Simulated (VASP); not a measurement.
# Ga2O3 (R-3c) in VASP: relaxation of cell and atoms with r2SCAN+rVV10

Aim: the relaxation of cell and atoms of Ga2O3 with r2SCAN+rVV10.

Everything below comes from runs of VASP 6.6.1. Logs are shortened: lines on timing, memory, paths and dates and some standing lists are left out, and cuts for length are marked.

## 1. The cell of the first run

It takes space group R-3c (No. 167, trigonal). Conventional cell: a = 5.000 Å, b = 5.000 Å, c = 13.447 Å, α = 90.00°, β = 90.00°, γ = 120.00°. Within 2.6 Å of Ga (site symmetry 3) lie 6 O at 1.93 to 2.08 Å. O (site symmetry 2) has 4 Ga at 1.93 to 2.08 Å and 8 O at 2.62 to 2.84 Å within 2.9 Å.

## 2. Relaxation of cell and atoms, r2SCAN+rVV10

File POSCAR:

```
Ga2O3
1.0
    2.5000766615      1.4434199335      4.4824882084
   -2.5000766615      1.4434199335      4.4824882084
    0.0000000000     -2.8868398670      4.4824882084
Ga O
4 6
Direct
    0.8556944347      0.8556944347      0.8556944347
    0.3556944347      0.3556944347      0.3556944347
    0.1443055653      0.1443055653      0.1443055653
    0.6443055653      0.6443055653      0.6443055653
    0.4471972544      0.0528027456      0.7500000000
    0.0528027456      0.7500000000      0.4471972544
    0.5528027456      0.9471972544      0.2500000000
    0.2500000000      0.5528027456      0.9471972544
    0.9471972544      0.2500000000      0.5528027456
    0.7500000000      0.4471972544      0.0528027456
```

File INCAR.step1:

```
  PREC = Accurate
  ENCUT = 600
  ISMEAR = -1
  SIGMA = 0.03
  LREAL = False
  LASPH = True
  NELM = 60
  GGA = PE
  ALGO = Normal
  EDIFF = 1E-4
  LWAVE = True
  LCHARG = False
  KPAR = 4
```

File INCAR.step2:

```
  PREC = Accurate
  ENCUT = 600
  EDIFF = 1E-7
  ISMEAR = -1
  SIGMA = 0.03
  LREAL = False
  LASPH = True
  NELM = 60
  ALGO = Normal
  ISIF = 3
  LWAVE = False
  LCHARG = False
  METAGGA = R2SCAN
  LMIXTAU = True
  LUSE_VDW = True
  IVDW_NL = 2
  BPARAM = 11.95
  CPARAM = 0.0093
  IBRION = 2
  NSW = 100
  EDIFFG = -0.01
  ISTART = 1
  KPAR = 4
```

File KPOINTS:

```
regular mesh
0
Gamma
  6 6 6
```

Potentials or basis: VASP PAW PBE potentials, release 64 (Ga_d, O).

Launch:

```sh
$ cat potpaw_PBE.64/Ga_d/POTCAR potpaw_PBE.64/O/POTCAR > POTCAR
$ cp INCAR.step1 INCAR
$ mpirun -np 4 vasp_std > vasp.out
$ cp INCAR.step2 INCAR
$ mpirun -np 4 vasp_std > vasp.out
```

OUTCAR:

```text
PREC = Accurate
   ENCUT = 600
   EDIFF = 1E-7
   ISMEAR = -1
   LREAL = False
   LASPH = True
   NELM = 60
   ISIF = 3
   METAGGA = R2SCAN
   IVDW_NL = 2
   BPARAM = 11.95
   IBRION = 2
   NSW = 100
   EDIFFG = -0.01
   ISTART = 1

 ion  position               nearest neighbor table
   1  0.856  0.856  0.856-   9 1.93   7 1.93   8 1.93   6 2.08  10 2.08   5 2.08   4 2.84
   2  0.356  0.356  0.356-  10 1.93   5 1.93   6 1.93   9 2.08   8 2.08   7 2.08   3 2.84
   3  0.144  0.144  0.144-   6 1.93   5 1.93  10 1.93   9 2.08   8 2.08   7 2.08   2 2.84
   4  0.644  0.644  0.644-   8 1.93   7 1.93   9 1.93   6 2.08  10 2.08   5 2.08   1 2.84
   5  0.447  0.053  0.750-   2 1.93   3 1.93   1 2.08   4 2.08
   6  0.053  0.750  0.447-   3 1.93   2 1.93   1 2.08   4 2.08
   7  0.553  0.947  0.250-   1 1.93   4 1.93   3 2.08   2 2.08
   8  0.250  0.553  0.947-   4 1.93   1 1.93   3 2.08   2 2.08
   9  0.947  0.250  0.553-   1 1.93   4 1.93   3 2.08   2 2.08
  10  0.750  0.447  0.053-   2 1.93   3 1.93   1 2.08   4 2.08

  LATTYP: Found a trigonal (rhomboedric) cell.
 ALAT       =     5.3316549922
 COS(alpha) =     0.5602431936

  Lattice vectors:

 A1 = (   2.5000766615,   1.4434199335,   4.4824882084)
 A2 = (  -2.5000766615,   1.4434199335,   4.4824882084)
 A3 = (   0.0000000000,  -2.8868398670,   4.4824882084)

Analysis of symmetry for initial positions (statically):
=====================================================================
 Subroutine PRICEL returns:
 Original cell was already a primitive cell.

 Routine SETGRP: Setting up the symmetry group for a
 trigonal (rhombohedral) supercell.

 Subroutine GETGRP returns: Found 12 space group operations
 (whereof  6 operations were pure point group operations)
 out of a pool of 12 trial point group operations.

The static configuration has the point symmetry S_6 .
 The point group associated with its full space group is D_3d.

Analysis of symmetry for dynamics (positions and initial velocities):
=====================================================================
 Subroutine PRICEL returns:
 Original cell was already a primitive cell.

 Routine SETGRP: Setting up the symmetry group for a
 trigonal (rhombohedral) supercell.

 Subroutine GETGRP returns: Found 12 space group operations
 (whereof  6 operations were pure point group operations)
 out of a pool of 12 trial point group operations.

The dynamic configuration has the point symmetry S_6 .
 The point group associated with its full space group is D_3d.

 Subroutine INISYM returns: Found 12 space group operations
 (whereof  6 operations are pure point group operations),
 and found     1 'primitive' translations

----------------------------------------------------------------------------------------

                                     Primitive cell

  volume of cell :      97.0547

  direct lattice vectors                    reciprocal lattice vectors
     2.500076662  1.443419933  4.482488208     0.199993867  0.115466513  0.074363460
    -2.500076662  1.443419933  4.482488208    -0.199993867  0.115466513  0.074363460
     0.000000000 -2.886839867  4.482488208     0.000000000 -0.230933026  0.074363460

  length of vectors
     5.331654992  5.331654992  5.331654992     0.242610772  0.242610772  0.242610772

  position of ions in fractional coordinates (direct lattice)
     0.855694435  0.855694435  0.855694435
     0.355694435  0.355694435  0.355694435
     0.144305565  0.144305565  0.144305565
     0.644305565  0.644305565  0.644305565
     0.447197254  0.052802746  0.750000000
     0.052802746  0.750000000  0.447197254
     0.552802746  0.947197254  0.250000000
     0.250000000  0.552802746  0.947197254
     0.947197254  0.250000000  0.552802746
     0.750000000  0.447197254  0.052802746

  ion indices of the primitive-cell ions
   primitive index   ion index
                 1           1
                 2           2
                 3           3
                 4           4
                 5           5
                 6           6
                 7           7
                 8           8
                 9           9
                10          10

----------------------------------------------------------------------------------------

 KPOINTS: regular mesh

Automatic generation of k-mesh.
 Grid dimensions read from file:
 generate k-points for:    6    6    6

 Generating k-lattice:

  Cartesian coordinates                     Fractional coordinates (reciprocal lattice)
     0.033332311  0.019244419  0.012393910     0.166666667  0.000000000  0.000000000
    -0.033332311  0.019244419  0.012393910     0.000000000  0.166666667  0.000000000
     0.000000000 -0.038488838  0.012393910     0.000000000  0.000000000  0.166666667

  Length of vectors
     0.040435129  0.040435129  0.040435129

  Shift w.r.t. Gamma in fractional coordinates (k-lattice)
     0.000000000  0.000000000  0.000000000

 Subroutine IBZKPT returns following result:
 ===========================================

 Found     32 irreducible k-points:

 Following reciprocal coordinates:
            Coordinates               Weight
  0.000000  0.000000  0.000000      1.000000
  0.166667  0.000000 -0.000000      6.000000
  0.333333  0.000000  0.000000      6.000000
  0.500000  0.000000  0.000000      3.000000
  0.166667  0.166667 -0.000000      6.000000
  0.333333  0.166667  0.000000     12.000000
[... 16 lines left out ...]
  0.500000  0.500000  0.166667      6.000000
 -0.333333  0.500000  0.166667     12.000000
 [... further k-points ...]
   k-points           NKPTS =     32   k-points in BZ     NKDIM =     32   number of bands    NBANDS=     52
   number of dos      NEDOS =    301   number of ions     NIONS =     10
   total plane-waves  NPLWV = 110592
   dimension x,y,z NGX =    48 NGY =   48 NGZ =   48
   dimension x,y,z NGXF=    96 NGYF=   96 NGZF=   96
   ions per type =               4   6
   NGX,Y,Z   is equivalent  to a cutoff of  14.97, 14.97, 14.97 a.u.
   NGXF,Y,Z  is equivalent  to a cutoff of  29.93, 29.93, 29.93 a.u.
 SYSTEM =  unknown system
   PREC   = accura    normal or accurate (medium, high low for compatibility)
   ISTART =      1    job   : 0-new  1-cont  2-samecut
   ICHARG =      0    charge: 1-file 2-atom 10-const
   ISPIN  =      1    spin polarized calculation?
   LNONCOLLINEAR =      F non collinear calculations
   LSORBIT =      F    spin-orbit coupling
   LASPH  =      T    aspherical Exc in radial PAW
   ENCUT  =  600.0 eV  44.10 Ry    6.64 a.u.  10.65 10.65 10.65*2*pi/ulx,y,z
   NELM   =     60;   NELMIN=  2; NELMDL=  0     # of ELM steps
   EDIFF  = 0.1E-06   stopping-criterion for ELM
   LREAL  =      F    real-space projection
   EDIFFG = -.1E-01   stopping-criterion for IOM
   NSW    =    100    number of steps for IOM
   IBRION =      2    ionic relax: 0-MD 1-quasi-New 2-CG
   NFREE  =      1    steps in history (QN), initial steepest desc. (CG)
   ISIF   =      3    stress and relaxation
   ISYM   =      2    0-nonsym 1-usesym 2-fastsym
   POTIM  = 0.5000    time-step for ionic-motion
   TEBEG  =    0.0;   TEEND  =   0.0 temperature during run
   PSTRESS=    0.0 pullay stress
   NELECT =      88.0000    total number of electrons
   NUPDOWN=      -1.0000    fix difference up-down
   EMIN   =  10.00;   EMAX   =-10.00  energy-range for DOS
   EFERMI =   0.00;   METHOD = LEGACY
   ISMEAR =    -1;   SIGMA  =   0.03  broadening in eV -4-tet -1-fermi 0-gaus
   EFERMI_NEDOS =   21; number of points for ismear=-14 and -15
   IALGO  =     38    algorithm
   IMIX   =      4    mixing-type and parameters
     AMIX     =   0.40;   BMIX     =  1.00
     AMIX_MAG =   1.60;   BMIX_MAG =  1.00
  volume/ion in A,a.u.               =       9.71        65.50
  Fermi-wavevector in a.u.,A,eV,Ry     =   1.584517  2.994303 34.160069  2.510694
  Thomas-Fermi vector in A             =   2.684123
   LORBIT       =      0    0 simple, 1 ext, 2 COOP (PROOUT), +10 PAW based schemes
   METAGGA = R2SCAN    functional components
   LHFCALC =     F    Hartree Fock is set to
   AEXX    =    0.0000 exact exchange contribution
   IVDW_NL    =     2    kernel type
   BPARAM     =11.9500
   IVDW    =     0    specifies the selected vdW correction
   LEPSILON=     F    determine dielectric tensor
   LRPA    =     F    only Hartree local field effects (RPA)
 conjugate gradient relaxation of ions
 non-spin polarized calculation
  energy-cutoff  :      600.00
  volume of cell :       97.05
 maximum number of plane-waves:      3262
 NGX is ok and might be reduce to    48

--------------------------------------- Ionic step        1  -------------------------------------------

 number of electron      87.9999992 magnetization

 Free energy of the ion-electron system (eV)
  ---------------------------------------------------
  ext. energy  EPLUGINS =         0.00000000
  ---------------------------------------------------
  free energy    TOTEN  =       -99.92755810 eV

  energy without entropy =      -99.92755810  energy(sigma->0) =      -99.92755810

------------------------ aborting loop because EDIFF is reached ----------------------------------------

  FORCE on cell =-STRESS in cart. coord.  units (eV):
  Direction    XX          YY          ZZ          XY          YZ          ZX
  --------------------------------------------------------------------------------------
  -------------------------------------------------------------------------------------
  Total       -1.0641557     -1.0641557     -0.9956782     -0.0000000      0.0000000      0.0000000
  in kB      -17.5670697    -17.5670697    -16.4366443     -0.0000000      0.0000000      0.0000000
  external PRESSURE =     -17.1902612 kB  Pullay stress =       0.0000000 kB
[... 205 lines left out ...]
  energy  without entropy=      -99.9320740643  energy(sigma->0) =      -99.93207406

--------------------------------------- Ionic step        6  -------------------------------------------

 number of electron      87.9999997 magnetization

 Free energy of the ion-electron system (eV)
  ---------------------------------------------------
  ext. energy  EPLUGINS =         0.00000000
  ---------------------------------------------------
  free energy    TOTEN  =       -99.93210421 eV

  energy without entropy =      -99.93210421  energy(sigma->0) =      -99.93210421

 E-fermi :   4.8220     XC(G=0): -13.2204

 val. band max:        4.1213310339   @ k =  -0.1667   0.1667   0.0000
 cond. band min:       7.6391952043   @ k =   0.0000   0.0000   0.0000
 fundamental gap:      3.5178641704
 Fermi energy:         4.8220446384

 k-point     1 :       0.0000    0.0000    0.0000
  band No.  band energies     occupation
      1     -15.8168      2.00000
      2     -13.8181      2.00000
      3     -13.8106      2.00000
      4     -13.8106      2.00000
      5     -13.7892      2.00000
      6     -13.7892      2.00000
[... 1309 lines left out ...]
     51      14.9304      0.00000
     52      15.8353      0.00000

 [... further k-points ...]

------------------------ aborting loop because EDIFF is reached ----------------------------------------

  FORCE on cell =-STRESS in cart. coord.  units (eV):
  Direction    XX          YY          ZZ          XY          YZ          ZX
  --------------------------------------------------------------------------------------
  -------------------------------------------------------------------------------------
  Total       -0.0162721     -0.0162721      0.0482045     -0.0000000     -0.0000000      0.0000000
  in kB       -0.2705957     -0.2705957      0.8016120     -0.0000000     -0.0000000      0.0000000
  external PRESSURE =       0.0868069 kB  Pullay stress =       0.0000000 kB
[... 25 lines left out ...]
  FREE ENERGIE OF THE ION-ELECTRON SYSTEM (eV)
  ---------------------------------------------------
  free  energy   TOTEN  =       -99.9321042126 eV

  energy  without entropy=      -99.9321042126  energy(sigma->0) =      -99.93210421

 reached required accuracy - stopping structural energy minimisation
```

Run time: 73 min. Hardware: 4 MPI ranks of Oxide Virtual Turin-like, shared host; peak memory 0.83 GiB.

What came out:

```
Free energy                           : -99.9321 eV
Relaxed volume                        : 9.63 Å³/atom
Relaxed cell                          : a = 5.318 Å, b = 5.318 Å, c = 5.318 Å, α = 55.94°, β = 55.94°, γ = 55.94°
Space group after relaxing (to 0.1 Å) : R-3c (No. 167)
Energy gained by relaxing             : 0.5 meV/atom
Ionic steps                           : 6
Pressure after relaxing               : 0.0 GPa
Largest force after relaxing          : 0.009 eV/Å
Band gap on the k mesh                : 3.52 eV (least direct gap 3.78 eV)
```

Forces on the atoms (eV/Å):
```
Ga   0.000  0.000 -0.009
Ga   0.000  0.000 -0.009
Ga   0.000  0.000  0.009
Ga   0.000  0.000  0.009
O   -0.003  0.000  0.000
O    0.002  0.003  0.000
O    0.003  0.000  0.000
O   -0.002  0.003  0.000
O   -0.002 -0.003  0.000
O    0.002 -0.003  0.000
```

The path:
```tsv
step	energy change (eV)	largest force (eV/Å)	pressure (GPa)	volume (Å³)
1	0.0000	0.0339	-1.72	97.05
2	-0.0003	0.0218	1.92	95.60
3	-0.0043	0.0275	0.15	96.29
4	-0.0043	0.0279	0.03	96.34
5	-0.0045	0.0139	0.01	96.34
6	-0.0045	0.0093	0.01	96.35
```

Final structure:
```xyz
10
Lattice="2.4942 1.4400 4.4709 -2.4942 1.4400 4.4709 0.0000 -2.8800 4.4709" Properties=species:S:1:pos:R:3 pbc="T T T"
Ga    0.0000    0.0000   11.4746
Ga    0.0000    0.0000    4.7684
Ga    0.0000    0.0000    1.9379
Ga    0.0000    0.0000    8.6442
O     0.9820   -1.4400    5.5886
O    -1.7381   -0.1305    5.5886
O    -0.9820    1.4400    7.8240
O    -0.7561   -1.5705    7.8240
O     1.7381    0.1305    7.8240
O     0.7561    1.5705    5.5886
```

Levels at points of the mesh, in eV from the valence-band top:
```tsv
k point	band 42	band 43	band 44	band 45	band 46	band 47
(0.00, 0.00, 0.00)	-0.32	-0.27	-0.27	3.52	7.51	7.59
(0.50, 0.00, 0.00)	-1.01	-0.16	-0.16	7.22	7.22	7.51
(0.50, 0.50, 0.00)	-0.69	-0.25	-0.14	7.36	7.56	8.39
(0.50, 0.50, 0.50)	-0.31	-0.31	-0.31	6.62	6.62	8.73
```

Caveat: the PAW data sets were made with another functional, which shifts forces and pressure a little.
